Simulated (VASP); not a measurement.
A run of VASP 6.6.1 is set up as follows.

The input INCAR:

```
PREC = Accurate
ENCUT = 500
EDIFF = 1E-6
ISMEAR = 0
SIGMA = 0.02
LREAL = False
LASPH = True
NELM = 120
ALGO = Normal
ISIF = 2
LWAVE = False
LCHARG = False
GGA = PS
NBANDS = 16
GGA_COMPAT = False
```

KPOINTS

```
Automatic mesh
0
Gamma
  10 10 10
```

Contents of POSCAR:

```
InAs
1.0
    0.0000000000      2.8913040266      2.8913040266
    2.8913040266      0.0000000000      2.8913040266
    2.8913040266      2.8913040266      0.0000000000
In As
1 1
Direct
    0.0000000000      0.0000000000      0.0000000000
    0.2500000000      0.2500000000      0.2500000000
```

Potentials or basis: VASP PAW PBE potentials, release 64 (In_d, As).

The run is started by

```sh
$ cat potpaw_PBE.64/In_d/POTCAR potpaw_PBE.64/As/POTCAR > POTCAR
$ mpirun -np 1 vasp_std > vasp.out
```

Predict the pressure.

12.5 GPa.

What does it give for the band gap on the k mesh?

0.40 eV.

Caveat: the cell stands under pressure; semilocal functionals underestimate gaps, and a narrow one can read as zero; the PAW data sets were made with another functional, which shifts forces and pressure a little; spin-orbit coupling is left out, which moves the levels of the heavy elements.

The PBEsol single point behind this (2 atoms in its input) took 28 s (wall time) on one MPI rank of Intel Xeon (Emerald Rapids). The host was shared with other jobs.
